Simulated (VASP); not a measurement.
# H13ClO6 in VASP: further runs, part 2 of 2

VASP 6.6.1. Earlier steps stand in the parts before.

## 3. Single point, PBE+D3(BJ)

INCAR reads:

```
SYSTEM = H13ClO6
ALGO = Normal
EDIFF = 1E-6
ENCUT = 520
GGA = PE
GGA_COMPAT = .FALSE.
ISIF = 2
ISMEAR = -1
IVDW = 12
LASPH = .TRUE.
LCHARG = .TRUE.
LELF = .TRUE.
LREAL = .FALSE.
LVHAR = .TRUE.
LWAVE = .FALSE.
NBANDS = 44
NELM = 120
PREC = Accurate
SIGMA = 0.02
```

KPOINTS reads:

```
k-points
0
G
  1 1 1
  0 0 0
```

POSCAR reads:

```
H13ClO6
1.0
    6.1357920000      0.0000000000      0.0000000000
    0.0000000000      6.1357920000      0.0000000000
    0.0000000000      0.0000000000      6.1357920000
O H Cl
6 13 1
Direct
    0.7808445919      0.7558111487      0.6158618154
    0.5349920597      0.1477233909      0.8101154668
    0.7222050552     -0.1781677084      0.1466477351
    0.4925525507      0.4901241763      0.3750779036
    0.3298351704      0.9746256066      0.4408395852
    0.9755056886      0.1869522305      0.6014708452
    0.6643478136      0.6578123900      0.5614271149
    0.8019013682      0.8700425308      0.5054441220
    0.4566647631      0.2760360847      0.8536143337
    0.4493144487      0.0870140318      0.6896420218
    0.6108257907     -0.1062454529      0.0732586763
    0.8454980221     -0.2267188979      0.0465628561
    0.5731126479      0.5714339730      0.2690117266
    0.5059004608      0.3346919192      0.3514786681
    0.3236582987      0.8072307536      0.4389816343
    0.1785099625      1.0294025612      0.4422737929
    1.0469390097      0.2940125741      0.7032343991
    0.8292165054      0.2339714254      0.6724804231
   -0.0864599061      0.6844430189      0.7060702188
    0.1086086360      0.5966629899      0.8965101816
```

Potentials or basis: VASP PAW PBE potentials, release 64 (O, H, Cl).

Started as:

```console
$ cat potpaw_PBE.64/O/POTCAR potpaw_PBE.64/H/POTCAR potpaw_PBE.64/Cl/POTCAR > POTCAR
$ mpirun -np 1 vasp_gam > vasp.out
```

OUTCAR:

```text
SYSTEM = H13ClO6
   EDIFF = 1E-6
   ENCUT = 520
   GGA = PE
   ISIF = 2
   ISMEAR = -1
   IVDW = 12
   LASPH = .TRUE.
   LREAL = .FALSE.
   NELM = 120
   PREC = Accurate
 IVDW          = 12

 ion  position               nearest neighbor table
   1  0.781  0.756  0.616-   8 0.98   7 0.99  19 1.08
   2  0.535  0.148  0.810-   9 0.96  10 0.98
   3  0.722  0.822  0.147-  11 0.93  12 1.02
   4  0.493  0.490  0.375-  13 0.96  14 0.97
   5  0.330  0.975  0.441-  16 0.99  15 1.03
   6  0.976  0.187  0.601-  17 1.01  18 1.04
   7  0.664  0.658  0.561-   1 0.99
   8  0.802  0.870  0.505-   1 0.98
   9  0.457  0.276  0.854-   2 0.96
  10  0.449  0.087  0.690-   2 0.98
  11  0.611  0.894  0.073-   3 0.93
  12  0.845  0.773  0.047-   3 1.02
  13  0.573  0.571  0.269-   4 0.96
  14  0.506  0.335  0.351-   4 0.97
  15  0.324  0.807  0.439-   5 1.03
  16  0.179  0.029  0.442-   5 0.99
  17  0.047  0.294  0.703-   6 1.01
  18  0.829  0.234  0.672-   6 1.04
  19  0.914  0.684  0.706-   1 1.08  20 1.76
  20  0.109  0.597  0.897-  19 1.76

  LATTYP: Found a simple cubic cell.
 ALAT       =     6.1357920000

  Lattice vectors:

 A1 = (   6.1357920000,   0.0000000000,   0.0000000000)
 A2 = (   0.0000000000,   6.1357920000,   0.0000000000)
 A3 = (   0.0000000000,   0.0000000000,   6.1357920000)

Analysis of symmetry for initial positions (statically):
=====================================================================
 Subroutine PRICEL returns:
 Original cell was already a primitive cell.

 Routine SETGRP: Setting up the symmetry group for a
 simple cubic supercell.

 Subroutine GETGRP returns: Found  1 space group operations
 (whereof  1 operations were pure point group operations)
 out of a pool of 48 trial point group operations.

The static configuration has the point symmetry C_1 .

Analysis of symmetry for dynamics (positions and initial velocities):
[... 147 lines left out ...]
   LORBIT       =      0    0 simple, 1 ext, 2 COOP (PROOUT), +10 PAW based schemes
   GGA     = PE    functional components
   LHFCALC =     F    Hartree Fock is set to
   AEXX    =    0.0000 exact exchange contribution
   IVDW    =    12    specifies the selected vdW correction
   LEPSILON=     F    determine dielectric tensor
   LRPA    =     F    only Hartree local field effects (RPA)
 non-spin polarized calculation
  energy-cutoff  :      520.00
  volume of cell :      231.00
 maximum number of plane-waves:      3118
 NGX is ok and might be reduce to    48

 number of electron      56.0000007 magnetization

 Free energy of the ion-electron system (eV)
  ---------------------------------------------------
  ext. energy  EPLUGINS =         0.00000000
  ---------------------------------------------------
  free energy    TOTEN  =       -93.27416978 eV

  energy without entropy =      -93.27416978  energy(sigma->0) =      -93.27416978

 E-fermi :  -2.9254     XC(G=0):  -6.6788

 val. band max:       -3.4235008700   @ k =   0.0000   0.0000   0.0000
 cond. band min:       1.0672236691   @ k =   0.0000   0.0000   0.0000
 fundamental gap:      4.4907245391
 Fermi energy:        -2.9254122384

 k-point     1 :       0.0000    0.0000    0.0000
  band No.  band energies     occupation
      1     -24.7262      2.00000
      2     -22.4977      2.00000
      3     -22.0812      2.00000
      4     -21.8211      2.00000
      5     -21.6953      2.00000
      6     -21.4727      2.00000
[... 32 lines left out ...]
     39       6.8333      0.00000
     40       7.2844      0.00000
 [bands above 40 left out]

------------------------ aborting loop because EDIFF is reached ----------------------------------------

 Edisp (eV)   -0.73458

 E8    (eV) :    -0.1622

  FORCE on cell =-STRESS in cart. coord.  units (eV):
  Direction    XX          YY          ZZ          XY          YZ          ZX
  --------------------------------------------------------------------------------------
  -------------------------------------------------------------------------------------
  Total      -0.59765    -3.65102    -0.25300     0.23142    -1.90128     1.37077
  in kB      -4.14520   -25.32287    -1.75476     1.60511   -13.18698     9.50745
  external pressure =      -10.41 kB  Pullay stress =        0.00 kB

 VOLUME and BASIS-vectors are now :
 -----------------------------------------------------------------------------
  energy-cutoff  :      520.00
  volume of cell :      231.00
      direct lattice vectors                 reciprocal lattice vectors
     6.135792000  0.000000000  0.000000000     0.162978145  0.000000000  0.000000000
     0.000000000  6.135792000  0.000000000     0.000000000  0.162978145  0.000000000
     0.000000000  0.000000000  6.135792000     0.000000000  0.000000000  0.162978145

 POSITION                                       TOTAL-FORCE (eV/Angst)
 -----------------------------------------------------------------------------------
      4.79110      4.63750      3.77880        -0.864190      0.198039     -0.290019
      3.28260      0.90640      4.97070         0.714192     -0.161963      0.157872
      4.43130      5.04259      0.89980         2.529963     -1.890582      1.385340
      3.02220      3.00730      2.30140        -0.536369      0.092129      1.502569
      2.02380      5.98010      2.70490         0.034491     -1.892339     -0.096106
      5.98550      1.14710      3.69050        -1.889339      1.884875      1.916279
[... 12 lines left out ...]
      5.60529      4.19960      4.33230         0.562992      0.047793      0.222498
      0.66640      3.66100      5.50080        -0.209344     -0.043338     -0.312332
 -----------------------------------------------------------------------------------
    total drift:                                0.001626     -0.002257      0.000225

  FREE ENERGIE OF THE ION-ELECTRON SYSTEM (eV)
  ---------------------------------------------------
  free  energy   TOTEN  =       -94.0087477378 eV

  energy  without entropy=      -94.0087477378  energy(sigma->0) =      -94.00874774
```

stdout:

```text
POSCAR found type information on POSCAR O H Cl
 POSCAR found :  3 types and      20 ions
 scaLAPACK will be used
 -----------------------------------------------------------------------------
|                                                                             |
|                                                                             |
|     You have a (more or less) 'large supercell' and for larger cells it     |
|     might be more efficient to use real-space projection operators.         |
|     Therefore, try LREAL= Auto in the INCAR file.                           |
|     Mind: For very accurate calculation, you might also keep the            |
|     reciprocal projection scheme (i.e. LREAL=.FALSE.).                      |
|                                                                             |
 -----------------------------------------------------------------------------

 LDA part: xc-table for (Slater+PW92), standard interpolation
 POSCAR, INCAR and KPOINTS ok, starting setup
 FFT: planning ... GRIDC
 FFT: planning ... GRID_SOFT
 FFT: planning ... GRID
 WAVECAR not read
 entering main loop
```

It used 36 s of CPU time on 1 thread of Intel(R) Xeon(R) Processor (Emerald Rapids), with other jobs on the host.

Results:

```
Free energy                : -94.0087 eV
Pressure                   : -1.0 GPa
Largest force              : 3.449 eV/Å
Dispersion energy per atom : -0.037 eV
```

Forces in eV/Å, atoms in the order of the input:
```
O   -0.864  0.198 -0.290
O    0.714 -0.162  0.158
O    2.530 -1.891  1.385
O   -0.536  0.092  1.503
O    0.034 -1.892 -0.096
O   -1.889  1.885  1.916
H   -0.002 -0.680 -0.131
H    0.458 -0.019  0.071
H   -0.453  0.582  0.268
H   -0.263 -0.333 -0.366
H   -1.498  1.395 -1.689
H   -1.050  0.469  0.659
H    0.771  0.462 -1.378
H    0.103 -0.069 -0.140
H   -0.215  2.110 -0.012
H    0.217 -0.170  0.198
H    0.871 -0.458 -0.687
H    0.718 -1.523 -1.281
H    0.563  0.048  0.222
Cl  -0.209 -0.043 -0.312
```

Levels at points of the mesh, in eV from the Fermi level:
| k point | band 26 | band 27 | band 28 | band 29 | band 30 | band 31 |
| --- | --- | --- | --- | --- | --- | --- |
| (0.00, 0.00, 0.00) | -0.90 | -0.61 | -0.50 | 3.99 | 7.25 | 7.59 |

Caveat: the k points lie up to 1.02 Å⁻¹ apart, too coarse for converged energies, forces and pressures.

## 4. Single point, PBE+D3(BJ)

INCAR reads:

```
SYSTEM = H13ClO6
ALGO = Normal ; EDIFF = 1E-6
ENCUT = 520 ; GGA = PE
GGA_COMPAT = .False. ; ISIF = 2
ISMEAR = -1 ; IVDW = 12
LASPH = .True. ; LCHARG = .True.
LELF = .True. ; LREAL = .False.
LVHAR = .True. ; LWAVE = .False.
NBANDS = 44 ; NELM = 120
PREC = Accurate ; SIGMA = 0.02
```

KPOINTS reads:

```
k-points
0
Gamma
  1 1 1
  0 0 0
```

POSCAR reads:

```
H13ClO6
1.0
    6.1357920000      0.0000000000      0.0000000000
    0.0000000000      6.1357920000      0.0000000000
    0.0000000000      0.0000000000      6.1357920000
O H Cl
6 13 1
Direct
    0.8043623382      0.7923508489      0.6117710639
    0.5533922923      0.1185340051      0.8435422844
    0.7832077750     -0.1737184051      0.1823725446
    0.5677343691      0.5200469638      0.3874316470
    0.2812350875      0.9912656752      0.4754072498
    0.9647817266      0.1855343206      0.6630276906
    0.6922496721      0.6583339201      0.5419675243
    0.8537447162      0.8399241695      0.4679917442
    0.4569581237      0.2504322180      0.8758771484
    0.5030972367     -0.0009615711      0.7444515720
    0.7217650142     -0.0540924464      0.0913166548
    0.9016439931     -0.2344114664      0.0886438132
    0.6258523757      0.5983579626      0.2533006334
    0.5390013221      0.3687380537      0.3675157176
    0.2612865625      0.8332909590      0.5122240128
    0.1549107271      1.0671157041      0.5321725378
    1.0556257448      0.2590048685      0.7629821871
    0.8025369830      0.2113663566      0.6992088389
   -0.0664950833      0.7429358753      0.7024358062
    0.1221684177      0.6070121021      0.8906918618
```

Started as:

```console
$ cat potpaw_PBE.64/O/POTCAR potpaw_PBE.64/H/POTCAR potpaw_PBE.64/Cl/POTCAR > POTCAR
$ mpirun -np 1 vasp_gam > vasp.out
```

Run time: 30 s. Hardware: 1 thread of Intel Xeon (Emerald Rapids), shared host; peak memory 0.3 GiB.

Results (log left out):

- Free energy: -93.7523 eV
- Pressure: -0.9 GPa
- Largest force: 3.322 eV/Å
- Dispersion energy per atom: -0.037 eV

Forces in eV/Å, atoms in the order of the input:
```
O   -2.607 -1.548 -1.357
O    0.297  1.069  0.744
O   -0.152  0.531 -0.664
O    0.520  2.050  0.000
O    1.400 -1.941 -0.377
O   -2.571 -0.461 -1.101
H    1.050  0.353  0.880
H    0.292  0.788 -0.745
H    0.458 -2.217 -0.958
H   -0.801  1.577  0.402
H   -0.061 -0.407  0.390
H    0.238 -0.119  0.078
H   -0.381 -0.458  0.570
H   -0.032 -0.949 -0.114
H    0.135  1.230 -0.300
H   -0.976  0.296  0.333
H    0.433  1.406  1.285
H    1.906 -0.483  0.135
H    0.465 -0.793  0.609
Cl   0.388  0.076  0.190
```

Stress tensor (GPa, compression positive):
```
-0.74  0.09  0.02
 0.09 -2.71  0.16
 0.02  0.16  0.73
```

Levels at points of the mesh, in eV from the Fermi level:
```
           k point  band 24  band 25  band 26  band 27  band 28  band 29  band 30  band 31  band 32  band 33
(0.00, 0.00, 0.00)    -1.39    -1.15    -1.01    -0.71    -0.52     3.52     6.63     7.13     7.32     7.65
```

Caveat: the k points lie up to 1.02 Å⁻¹ apart, too coarse for converged energies, forces and pressures.

## 5. The runs side by side

```csv
cell,pressure (GPa),largest force (eV/Å)
"as given, atomic positions A",-1.3,4.37
"as given, atomic positions B",-1.0,3.45
"as given, atomic positions C",-0.9,3.32
```

Alike in all rows: task single point; level PBE+D3(BJ); potentials or basis VASP PAW PBE potentials, release 64 (O, H, Cl); no spin polarisation; k mesh 1 × 1 × 1; cutoff (eV) 520; smearing fermi-dirac 0.02 eV.

Caveats: all runs use coarse meshes.

Absolute energies hang on the potentials; compare differences alone.
